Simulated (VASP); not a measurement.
# Mg2ZnO3 (I-4m2) in VASP: single point with PBE

Aim: the single point of Mg2ZnO3 with PBE.

Everything below comes from runs of VASP 6.6.1. Logs are shortened: lines on timing, memory, paths and dates and some standing lists are left out, and cuts for length are marked.

**1. The cell of the first run**

It takes space group I-4m2 (No. 119, tetragonal). Conventional cell: a = 3.274 Å, b = 3.274 Å, c = 13.715 Å, α = 90.00°, β = 90.00°, γ = 90.00°. Mg (site symmetry 2mm) has 4 O at 1.98 to 2.00 Å within 2.6 Å. Within 2.7 Å of Zn (site symmetry -4m2) lie 4 O at 2.01 Å. O (site symmetry 2mm) has 2 Mg at 1.98 Å and 2 Zn at 2.01 Å within 2.6 Å. Within 2.6 Å of O (site symmetry -4m2) lie 4 Mg at 2.00 Å.

**2. Single point, PBE**

Contents of POSCAR:

```
Mg2ZnO3
1.0
   -1.6372145582      1.6372145582      6.8576545199
    1.6372145582     -1.6372145582      6.8576545199
    1.6372145582      1.6372145582     -6.8576545199
Mg Zn O
2 1 3
Direct
    0.6663034889      0.6663034889      0.0000000000
    0.3336965111      0.3336965111      0.0000000000
    0.0000000000      0.0000000000      0.0000000000
    0.5845211342      0.0845211342      0.5000000000
    0.2500000000      0.7500000000      0.5000000000
    0.9154788658      0.4154788658      0.5000000000
```

Contents of INCAR.step1:

```
SYSTEM = Mg2ZnO3
PREC = Accurate
ENCUT = 520
EDIFF = 1E-6
ISMEAR = 0
SIGMA = 0.02
LREAL = .False.
LASPH = .True.
NELM = 60
ALGO = Normal
ISIF = 2
LWAVE = .False.
LCHARG = .True.
GGA = PE
NBANDS = 26
```

Contents of KPOINTS.step1:

```
Automatic mesh
0
Gamma
  12 12 12
  0 0 0
```

Contents of INCAR.step2:

```
SYSTEM = Mg2ZnO3
PREC = Accurate
ENCUT = 520
EDIFF = 1E-6
ISMEAR = -5
SIGMA = 0.02
LREAL = .False.
LASPH = .True.
NELM = 60
ALGO = Normal
ISIF = 2
LWAVE = .False.
LCHARG = .False.
GGA = PE
LORBIT = 11
NBANDS = 26
NEDOS = 1001
ICHARG = 11
```

Contents of KPOINTS.step2:

```
Automatic mesh
0
Gamma
  18 18 18
  0 0 0
```

Potentials or basis: VASP PAW PBE potentials, release 64 (Mg, Zn, O).

Command:

```bash
cat potpaw_PBE.64/Mg/POTCAR potpaw_PBE.64/Zn/POTCAR potpaw_PBE.64/O/POTCAR > POTCAR
cp INCAR.step1 INCAR
cp KPOINTS.step1 KPOINTS
mpirun -np 1 vasp_std > vasp.out
cp INCAR.step2 INCAR
cp KPOINTS.step2 KPOINTS
mpirun -np 1 vasp_std > vasp.out
```

OUTCAR:

```text
SYSTEM = Mg2ZnO3
   PREC = Accurate
   ENCUT = 520
   EDIFF = 1E-6
   ISMEAR = -5
   LREAL = .False.
   LASPH = .True.
   NELM = 60
   ISIF = 2
   GGA = PE
   LORBIT = 11
   ICHARG = 11

 ion  position               nearest neighbor table
   1  0.666  0.666  0.000-   4 1.98   4 1.98   5 2.00   5 2.00   3 3.25   3 3.25   3 3.25   3 3.25
                             2 3.26   2 3.26   2 3.26   2 3.26
   2  0.334  0.334  0.000-   6 1.98   6 1.98   5 2.00   5 2.00   3 3.25   3 3.25   3 3.25   3 3.25
                             1 3.26   1 3.26   1 3.26   1 3.26
   3  0.000  0.000  0.000-   4 2.01   6 2.01   4 2.01   6 2.01   1 3.25   2 3.25   1 3.25   2 3.25
                             1 3.25   1 3.25   2 3.25   2 3.25
   4  0.585  0.085  0.500-   1 1.98   1 1.98   3 2.01   3 2.01
   5  0.250  0.750  0.500-   2 2.00   1 2.00   2 2.00   1 2.00
   6  0.915  0.415  0.500-   2 1.98   2 1.98   3 2.01   3 2.01

  LATTYP: Found a body centered tetragonal cell.
 ALAT       =     3.2744291164
 C/A-ratio  =     4.1886107631

  Lattice vectors:

 A1 = (  -1.6372145582,   1.6372145582,   6.8576545199)
 A2 = (   1.6372145582,  -1.6372145582,   6.8576545199)
 A3 = (   1.6372145582,   1.6372145582,  -6.8576545199)

Analysis of symmetry for initial positions (statically):
=====================================================================
 Subroutine PRICEL returns:
 Original cell was already a primitive cell.

 Routine SETGRP: Setting up the symmetry group for a
 body centered tetragonal supercell.

 Subroutine GETGRP returns: Found  8 space group operations
 (whereof  8 operations were pure point group operations)
 out of a pool of 16 trial point group operations.

The static configuration has the point symmetry D_2d.

Analysis of symmetry for dynamics (positions and initial velocities):
=====================================================================
 Subroutine PRICEL returns:
 Original cell was already a primitive cell.

 Routine SETGRP: Setting up the symmetry group for a
 body centered tetragonal supercell.

 Subroutine GETGRP returns: Found  8 space group operations
 (whereof  8 operations were pure point group operations)
 out of a pool of 16 trial point group operations.

The dynamic configuration has the point symmetry D_2d.

 Subroutine INISYM returns: Found  8 space group operations
 (whereof  8 operations are pure point group operations),
 and found     1 'primitive' translations

----------------------------------------------------------------------------------------

                                     Primitive cell

  volume of cell :      73.5270

  direct lattice vectors                    reciprocal lattice vectors
    -1.637214558  1.637214558  6.857654520     0.000000000  0.305396747  0.072911226
     1.637214558 -1.637214558  6.857654520     0.305396747  0.000000000  0.072911226
     1.637214558  1.637214558 -6.857654520     0.305396747  0.305396747  0.000000000

  length of vectors
     7.237980971  7.237980971  7.237980971     0.313979649  0.313979649  0.431896221

  position of ions in fractional coordinates (direct lattice)
     0.666303489  0.666303489  0.000000000
     0.333696511  0.333696511  0.000000000
     0.000000000  0.000000000  0.000000000
     0.584521134  0.084521134  0.500000000
     0.250000000  0.750000000  0.500000000
     0.915478866  0.415478866  0.500000000

  ion indices of the primitive-cell ions
   primitive index   ion index
                 1           1
                 2           2
                 3           3
                 4           4
                 5           5
                 6           6

----------------------------------------------------------------------------------------

 KPOINTS: Automatic mesh

Automatic generation of k-mesh.
 Grid dimensions read from file:
 generate k-points for:   18   18   18

 Generating k-lattice:

  Cartesian coordinates                     Fractional coordinates (reciprocal lattice)
     0.000000000  0.016966486  0.004050624     0.055555556 -0.000000000  0.000000000
     0.016966486  0.000000000  0.004050624    -0.000000000  0.055555556  0.000000000
     0.016966486  0.016966486  0.000000000     0.000000000  0.000000000  0.055555556

  Length of vectors
     0.017443314  0.017443314  0.023994235

  Shift w.r.t. Gamma in fractional coordinates (k-lattice)
     0.000000000  0.000000000  0.000000000

 TETIRR: Found   7414 inequivalent tetrahedra from    34992

 Subroutine IBZKPT returns following result:
 ===========================================

 Found    480 irreducible k-points:

 Following reciprocal coordinates:
            Coordinates               Weight
  0.000000  0.000000  0.000000      1.000000
  0.055556 -0.000000  0.000000      8.000000
  0.111111 -0.000000  0.000000      8.000000
  0.166667  0.000000 -0.000000      8.000000
  0.222222 -0.000000  0.000000      8.000000
  0.277778 -0.000000  0.000000      8.000000
[... 16 lines left out ...]
 -0.277778  0.055556 -0.000000     16.000000
 -0.222222  0.055556 -0.000000     16.000000
 [... further k-points ...]
   k-points           NKPTS =    480   k-points in BZ     NKDIM =    480   number of bands    NBANDS=     26
   number of dos      NEDOS =   1001   number of ions     NIONS =      6
   total plane-waves  NPLWV = 157464
   dimension x,y,z NGX =    54 NGY =   54 NGZ =   54
   dimension x,y,z NGXF=   108 NGYF=  108 NGZF=  108
   ions per type =               2   1   3
   NGX,Y,Z   is equivalent  to a cutoff of  12.40, 12.40, 12.40 a.u.
   NGXF,Y,Z  is equivalent  to a cutoff of  24.81, 24.81, 24.81 a.u.
 SYSTEM =  Mg2ZnO3
   PREC   = accura    normal or accurate (medium, high low for compatibility)
   ISTART =      0    job   : 0-new  1-cont  2-samecut
   ICHARG =     11    charge: 1-file 2-atom 10-const
   ISPIN  =      1    spin polarized calculation?
   LNONCOLLINEAR =      F non collinear calculations
   LSORBIT =      F    spin-orbit coupling
   LASPH  =      T    aspherical Exc in radial PAW
   ENCUT  =  520.0 eV  38.22 Ry    6.18 a.u.  13.46 13.46 13.46*2*pi/ulx,y,z
   NELM   =     60;   NELMIN=  2; NELMDL=  0     # of ELM steps
   EDIFF  = 0.1E-05   stopping-criterion for ELM
   LREAL  =      F    real-space projection
   EDIFFG = 0.1E-04   stopping-criterion for IOM
   NSW    =      0    number of steps for IOM
   IBRION =     -1    ionic relax: 0-MD 1-quasi-New 2-CG
   NFREE  =      0    steps in history (QN), initial steepest desc. (CG)
   ISIF   =      2    stress and relaxation
   ISYM   =      2    0-nonsym 1-usesym 2-fastsym
   POTIM  = 0.5000    time-step for ionic-motion
   TEBEG  =    0.0;   TEEND  =   0.0 temperature during run
   PSTRESS=    0.0 pullay stress
   NELECT =      34.0000    total number of electrons
   NUPDOWN=      -1.0000    fix difference up-down
   EMIN   =  10.00;   EMAX   =-10.00  energy-range for DOS
   EFERMI =   0.00;   METHOD = LEGACY
   ISMEAR =    -5;   SIGMA  =   0.02  broadening in eV -4-tet -1-fermi 0-gaus
   EFERMI_NEDOS =   21; number of points for ismear=-14 and -15
   IALGO  =     38    algorithm
   IMIX   =      4    mixing-type and parameters
     AMIX     =   0.40;   BMIX     =  1.00
     AMIX_MAG =   1.60;   BMIX_MAG =  1.00
  volume/ion in A,a.u.               =      12.25        82.70
  Fermi-wavevector in a.u.,A,eV,Ry     =   1.265957  2.392311 21.805330  1.602647
  Thomas-Fermi vector in A             =   2.399183
   LORBIT       =     11    0 simple, 1 ext, 2 COOP (PROOUT), +10 PAW based schemes
   GGA     = PE    functional components
   LHFCALC =     F    Hartree Fock is set to
   AEXX    =    0.0000 exact exchange contribution
   IVDW    =     0    specifies the selected vdW correction
   LEPSILON=     F    determine dielectric tensor
   LRPA    =     F    only Hartree local field effects (RPA)
 non-spin polarized calculation
 Fermi weights with tetrahedron method with Bloechl corrections
  energy-cutoff  :      520.00
  volume of cell :       73.53
 maximum number of plane-waves:      2004
 NGX is ok and might be reduce to    54

 number of electron      34.0000002 magnetization

 Free energy of the ion-electron system (eV)
  ---------------------------------------------------
  ext. energy  EPLUGINS =         0.00000000
  ---------------------------------------------------
  free energy    TOTEN  =       -32.37358013 eV

  energy without entropy =      -32.37358013  energy(sigma->0) =      -32.37358013

 E-fermi :   0.9604     XC(G=0):  -9.9794

 val. band max:        0.9579456213   @ k =   0.0000   0.0000   0.0000
 cond. band min:       3.1874887906   @ k =   0.0000   0.0000   0.0000
 fundamental gap:      2.2295431693
 Fermi energy:         0.9604259487

 k-point     1 :       0.0000    0.0000    0.0000
  band No.  band energies     occupation
      1     -15.8074      2.00000
      2     -15.2631      2.00000
      3     -14.9543      2.00000
      4      -3.7726      2.00000
      5      -3.6735      2.00000
      6      -3.6735      2.00000
[... 18 lines left out ...]
     25      14.9325      0.00000
     26      14.9352      0.00000

 k-point     2 :       0.0556   -0.0000    0.0000
  band No.  band energies     occupation
      1     -15.7954      2.00000
      2     -15.2615      2.00000
      3     -14.9492      2.00000
      4      -3.7630      2.00000
      5      -3.6759      2.00000
      6      -3.6711      2.00000
[... 18 lines left out ...]
     25      14.9237      0.00000
     26      15.0264      0.00000

 k-point     3 :       0.1111   -0.0000    0.0000
  band No.  band energies     occupation
      1     -15.7603      2.00000
      2     -15.2565      2.00000
      3     -14.9351      2.00000
      4      -3.7444      2.00000
      5      -3.6770      2.00000
      6      -3.6642      2.00000
[... 18 lines left out ...]
     25      14.8919      0.00000
     26      15.1615      0.00000

 k-point     4 :       0.1667    0.0000   -0.0000
  band No.  band energies     occupation
      1     -15.7047      2.00000
      2     -15.2483      2.00000
      3     -14.9151      2.00000
      4      -3.7398      2.00000
      5      -3.6616      2.00000
      6      -3.6536      2.00000
[... 18 lines left out ...]
     25      14.8285      0.00000
     26      14.9501      0.00000
[... 496 lines left out ...]
      1     -15.4600      2.00000
      2     -15.2111      2.00000
      3     -14.8574      2.00000
      4      -3.7398      2.00000
      5      -3.6189      2.00000
      6      -3.5321      2.00000
[... 18 lines left out ...]
     25      14.0365      0.00000
     26      14.3642      0.00000

 k-point    23 :      -0.2778    0.0556   -0.0000
  band No.  band energies     occupation
      1     -15.5447      2.00000
      2     -15.2175      2.00000
      3     -14.8724      2.00000
      4      -3.7482      2.00000
      5      -3.6358      2.00000
      6      -3.5688      2.00000
[... 18 lines left out ...]
     25      13.9305      0.00000
     26      14.7192      0.00000

 k-point    24 :      -0.2222    0.0556   -0.0000
  band No.  band energies     occupation
      1     -15.6259      2.00000
      2     -15.2277      2.00000
      3     -14.8927      2.00000
      4      -3.7435      2.00000
      5      -3.6559      2.00000
      6      -3.6016      2.00000
[... 18 lines left out ...]
     25      14.4146      0.00000
     26      14.7652      0.00000

 [... further k-points ...]

------------------------ aborting loop because EDIFF is reached ----------------------------------------

  FORCE on cell =-STRESS in cart. coord.  units (eV):
  Direction    XX          YY          ZZ          XY          YZ          ZX
  --------------------------------------------------------------------------------------
  -------------------------------------------------------------------------------------
  Total        0.0274163      0.0274163      0.0105982      0.0000000      0.0000000      0.0000000
  in kB        0.5974103      0.5974103      0.2309386      0.0000000      0.0000000      0.0000000
  external PRESSURE =       0.4752531 kB  Pullay stress =       0.0000000 kB

 VOLUME and BASIS-vectors are now :
 -----------------------------------------------------------------------------
  energy-cutoff  :      520.00
  volume of cell :       73.53
      direct lattice vectors                 reciprocal lattice vectors
    -1.637214558  1.637214558  6.857654520     0.000000000  0.305396747  0.072911226
     1.637214558 -1.637214558  6.857654520     0.305396747  0.000000000  0.072911226
     1.637214558  1.637214558 -6.857654520     0.305396747  0.305396747  0.000000000

 POSITION                                       TOTAL-FORCE (eV/Angst)
 -----------------------------------------------------------------------------------
      0.00000      0.00000      9.13856        -0.000000     -0.000000      0.002211
      0.00000      0.00000      4.57675        -0.000000     -0.000000     -0.002211
      0.00000      0.00000      0.00000        -0.000000     -0.000000      0.000000
      0.00000      1.63721      1.15923         0.000000      0.000000      0.074360
      1.63721      0.00000      3.42883        -0.000000     -0.000000      0.000000
      0.00000      1.63721      5.69842         0.000000      0.000000     -0.074360
 -----------------------------------------------------------------------------------
    total drift:                                0.000001     -0.000001      0.000000

  FREE ENERGIE OF THE ION-ELECTRON SYSTEM (eV)
  ---------------------------------------------------
  free  energy   TOTEN  =       -32.3735801259 eV

  energy  without entropy=      -32.3735801259  energy(sigma->0) =      -32.37358013

 total charge

# of ion       s       p       d       tot
------------------------------------------
    1        0.164   0.182   0.075   0.421
    2        0.164   0.182   0.075   0.421
    3        0.452   0.468   9.884  10.804
    4        1.547   3.489   0.000   5.036
    5        1.544   3.529   0.000   5.074
    6        1.547   3.489   0.000   5.036
--------------------------------------------------
tot          5.419  11.338  10.034  26.792
```

It took 24 min on 1 thread of AMD EPYC 9R45 (Zen 5), shared host; peak memory 1 GiB.

What came out:

| Property | Result |
| --- | --- |
| Valence electrons inside the program's atomic spheres | Mg 0.42; Zn 10.80; O 5.04, 5.07 (each value once) |
